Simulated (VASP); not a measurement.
# C in VASP: relaxation of the atoms with LDA

Aim: the relaxation of the atoms of C with LDA.

All numbers are computed with VASP 6.6.1; they aren't measurements. Logs are shortened: lines on timing, memory, paths and dates and some standing lists are left out, and cuts for length are marked.

### 1 The cell of the first run

The cell holds a slab with vacuum, 6 atoms: a = 2.497 Å, b = 3.532 Å, c = 18.497 Å, α = 90.00°, β = 90.00°, γ = 90.00°.

### 2 Relaxation of the atoms, LDA

INCAR reads:

```
  ALGO = Normal
  DIPOL = 0.5 0.5 0.500
  EDIFF = 1E-6
  EDIFFG = -0.01
  ENCUT = 520
  IBRION = 2
  IDIPOL = 3
  ISIF = 2
  ISMEAR = -1
  LASPH = True
  LCHARG = False
  LDIPOL = True
  LREAL = False
  LWAVE = False
  NELM = 100
  NSW = 60
  PREC = Accurate
  SIGMA = 0.02
```

KPOINTS reads:

```
k-points
0
Gamma
  10 7 1
```

POSCAR reads:

```
C
1.0
    2.4973051747      0.0000000000      0.0000000000
    0.0000000000      3.5317228474      0.0000000000
    0.0000000000      0.0000000000     18.4973000000
C
6
Direct
    0.7500000000      0.1250000000      0.4324954135
    0.2500000000      0.8750000000      0.4324954135
    0.2500000000      0.6250000000      0.5000000000
    0.7500000000      0.3750000000      0.5000000000
    0.7500000000      0.1250000000      0.5675045865
    0.2500000000      0.8750000000      0.5675045865
```

Potentials or basis: VASP PAW LDA potentials, release 64 (C).

Started as:

```console
$ cat potpaw_LDA.64/C/POTCAR > POTCAR
$ mpirun -np 1 vasp_std > vasp.out
```

OUTCAR:

```text
EDIFF = 1E-6
   EDIFFG = -0.01
   ENCUT = 520
   IBRION = 2
   ISIF = 2
   ISMEAR = -1
   LASPH = True
   LREAL = False
   NELM = 100
   NSW = 60
   PREC = Accurate

 ion  position               nearest neighbor table
   1  0.750  0.125  0.432-   2 1.53   2 1.53   4 1.53
   2  0.250  0.875  0.432-   1 1.53   1 1.53   3 1.53
   3  0.250  0.625  0.500-   4 1.53   4 1.53   6 1.53   2 1.53
   4  0.750  0.375  0.500-   3 1.53   3 1.53   5 1.53   1 1.53
   5  0.750  0.125  0.568-   6 1.53   6 1.53   4 1.53
   6  0.250  0.875  0.568-   5 1.53   5 1.53   3 1.53

  LATTYP: Found a simple orthorhombic cell.
 ALAT       =     2.4973051747
 B/A-ratio  =     1.4142135624
 C/A-ratio  =     7.4069041251

  Lattice vectors:

 A1 = (   2.4973051747,   0.0000000000,   0.0000000000)
 A2 = (   0.0000000000,   3.5317228474,   0.0000000000)
 A3 = (   0.0000000000,   0.0000000000,  18.4973000000)

Analysis of symmetry for initial positions (statically):
=====================================================================
 Subroutine PRICEL returns:
 Original cell was already a primitive cell.

 Routine SETGRP: Setting up the symmetry group for a
 simple orthorhombic supercell.

 Subroutine GETGRP returns: Found  8 space group operations
 (whereof  4 operations were pure point group operations)
 out of a pool of  8 trial point group operations.

The static configuration has the point symmetry C_2h.
 The point group associated with its full space group is D_2h.

Analysis of symmetry for dynamics (positions and initial velocities):
=====================================================================
 Subroutine PRICEL returns:
 Original cell was already a primitive cell.

 Routine SETGRP: Setting up the symmetry group for a
 simple orthorhombic supercell.

 Subroutine GETGRP returns: Found  8 space group operations
 (whereof  4 operations were pure point group operations)
 out of a pool of  8 trial point group operations.

The dynamic configuration has the point symmetry C_2h.
 The point group associated with its full space group is D_2h.

 Subroutine INISYM returns: Found  8 space group operations
[... 142 lines left out ...]

--------------------------------------- Ionic step        1  -------------------------------------------

 number of electron      24.0000004 magnetization

 Free energy of the ion-electron system (eV)
  ---------------------------------------------------
  ext. energy  EPLUGINS =         0.00000000
  ---------------------------------------------------
  free energy    TOTEN  =       -53.12535390 eV

  energy without entropy =      -53.12118414  energy(sigma->0) =      -53.12326902

------------------------ aborting loop because EDIFF is reached ----------------------------------------

  FORCE on cell =-STRESS in cart. coord.  units (eV):
  Direction    XX          YY          ZZ          XY          YZ          ZX
  --------------------------------------------------------------------------------------
  -------------------------------------------------------------------------------------
  Total       -4.6136208     -7.4851690     -4.6339165      0.0000000      0.0000000      0.0000000
  in kB      -45.3091495    -73.5098644    -45.5084675      0.0000000      0.0000000      0.0000000
  external PRESSURE =     -54.7758271 kB  Pullay stress =       0.0000000 kB
[... 101 lines left out ...]
  FREE ENERGIE OF THE ION-ELECTRON SYSTEM (eV)
  ---------------------------------------------------
  free  energy   TOTEN  =       -54.1139755725 eV

  energy  without entropy=      -54.1097423389  energy(sigma->0) =      -54.11185896

[... ionic steps 4 to 9 ...]

--------------------------------------- Ionic step       10  -------------------------------------------

 number of electron      24.0000002 magnetization

 dipolmoment           0.000000      0.000000      0.000000 electrons x Angstroem

------------------------ aborting loop because EDIFF is reached ----------------------------------------

  FORCE on cell =-STRESS in cart. coord.  units (eV):
  Direction    XX          YY          ZZ          XY          YZ          ZX
  --------------------------------------------------------------------------------------
  -------------------------------------------------------------------------------------
  Total       -2.0176587      9.0584364     -0.0082365      0.0000000      0.0000000      0.0000000
  in kB      -19.8148923     88.9605074     -0.0808888      0.0000000      0.0000000      0.0000000
  external PRESSURE =      23.0215754 kB  Pullay stress =       0.0000000 kB
[... 67 lines left out ...]
--------------------------------------- Ionic step       12  -------------------------------------------

 number of electron      24.0000002 magnetization

 dipolmoment           0.000000      0.000000     -0.000000 electrons x Angstroem

 Free energy of the ion-electron system (eV)
  ---------------------------------------------------
  ext. energy  EPLUGINS =         0.00000000
  ---------------------------------------------------
  free energy    TOTEN  =       -54.32469337 eV

  energy without entropy =      -54.32232243  energy(sigma->0) =      -54.32350790

 E-fermi :  -2.8089     XC(G=0):  -3.8019

 val. band max:       -2.8198238715   @ k =   0.1000   0.4286   0.0000
 cond. band min:      -2.7681092332   @ k =   0.2000   0.4286   0.0000
 fundamental gap:      0.0517146383
 Fermi energy:        -2.8089442245

 k-point     1 :       0.0000    0.0000    0.0000
  band No.  band energies     occupation
      1     -23.7789      2.00000
      2     -18.9366      2.00000
      3     -15.8357      2.00000
      4     -14.8549      2.00000
      5     -10.5473      2.00000
      6      -9.6808      2.00000
[... 435 lines left out ...]
      5     -14.4391      2.00000
      6     -14.4391      2.00000
[... 8 lines left out ...]
     15       6.4482      0.00000
     16       6.4482      0.00000

------------------------ aborting loop because EDIFF is reached ----------------------------------------

 vacuum level on the upper side and lower side of the slab       (xc-potential included)        -0.013        -0.013

  FORCE on cell =-STRESS in cart. coord.  units (eV):
  Direction    XX          YY          ZZ          XY          YZ          ZX
  --------------------------------------------------------------------------------------
  -------------------------------------------------------------------------------------
  Total       -2.0388199      9.0248102     -0.0124142     -0.0000000      0.0000000      0.0000000
  in kB      -20.0227104     88.6302734     -0.1219166     -0.0000000      0.0000000      0.0000000
  external PRESSURE =      22.8285488 kB  Pullay stress =       0.0000000 kB
[... 21 lines left out ...]
  FREE ENERGIE OF THE ION-ELECTRON SYSTEM (eV)
  ---------------------------------------------------
  free  energy   TOTEN  =       -54.3246933749 eV

  energy  without entropy=      -54.3223224303  energy(sigma->0) =      -54.32350790

 reached required accuracy - stopping structural energy minimisation

 vacuum level on the upper side and lower side of the slab         3.227         3.227
```

CONTCAR:

```text
C
   1.00000000000000
     2.4973051747000001    0.0000000000000000    0.0000000000000000
     0.0000000000000000    3.5317228474000002    0.0000000000000000
     0.0000000000000000    0.0000000000000000   18.4972999999999992
  C
     6
Direct
     0.7500000000000000    0.0981718347788405    0.4393951658839823
     0.2500000000000000    0.9018281652211596    0.4393951658839823
     0.2500000000000000    0.6100099845771790    0.5000000000000000
     0.7500000000000000    0.3899900154228208    0.5000000000000000
     0.7500000000000000    0.0981718347788405    0.5606048341160178
     0.2500000000000000    0.9018281652211596    0.5606048341160178

  0.00000000E+00  0.00000000E+00  0.00000000E+00
  0.00000000E+00  0.00000000E+00  0.00000000E+00
  0.00000000E+00  0.00000000E+00  0.00000000E+00
  0.00000000E+00  0.00000000E+00  0.00000000E+00
  0.00000000E+00  0.00000000E+00  0.00000000E+00
  0.00000000E+00  0.00000000E+00  0.00000000E+00
```

Run time: 10 min. Hardware: 1 thread of Intel Xeon 8481C, shared host; peak memory 0.23 GiB.

What came out:

```yaml
Free_energy: -54.3247 eV
Energy_gained_by_relaxing: 199.9 meV/atom
Ionic_steps: 12
Largest_force_after_relaxing: 0.009 eV/Å
Band_gap_on_the_k_mesh: zero (bands 12 and 13 overlap by 0.81 eV)
```

Forces in eV/Å, atoms in the order of the input:
```
C    0.000 -0.005 -0.008
C    0.000  0.005 -0.008
C    0.000 -0.009  0.000
C    0.000  0.009  0.000
C    0.000 -0.005  0.008
C    0.000  0.005  0.008
```

Step by step:
```
step  energy change (eV)  largest force (eV/Å)  pressure (GPa)
   1              0.0000                4.6605           -5.48
   2              0.3874                5.2789            4.55
   3             -0.9886                0.9843           -2.35
   4             -1.1216                0.5932           -0.64
   5             -1.1982                0.2263            2.21
   6             -1.1983                0.2168            2.46
   7             -1.1985                0.2209            2.35
   8             -1.1907                0.7439            2.17
   9             -1.1993                0.0131            2.30
  10             -1.1993                0.0147            2.30
  11             -1.1993                0.0170            2.27
  12             -1.1993                0.0092            2.28
```

Final structure:
```
C
1.0
     2.49731    0.00000    0.00000
     0.00000    3.53172    0.00000
     0.00000    0.00000   18.49730
C
6
Direct
  0.75000 0.09817 0.43940
  0.25000 0.90183 0.43940
  0.25000 0.61001 0.50000
  0.75000 0.38999 0.50000
  0.75000 0.09817 0.56060
  0.25000 0.90183 0.56060
```

Levels at points of the mesh, in eV from the Fermi level:
```tsv
k point	band 8	band 9	band 10	band 11	band 12	band 13	band 14	band 15	band 16
(0.00, 0.00, 0.00)	-6.46	-4.39	-2.26	-2.24	0.63	0.89	5.29	5.39	5.43
(0.50, 0.00, 0.00)	-7.85	-5.09	-5.09	-1.72	-1.72	1.31	1.31	6.73	6.73
```

The gap in the log of VASP goes by the Fermi energy; the results here count the filled bands.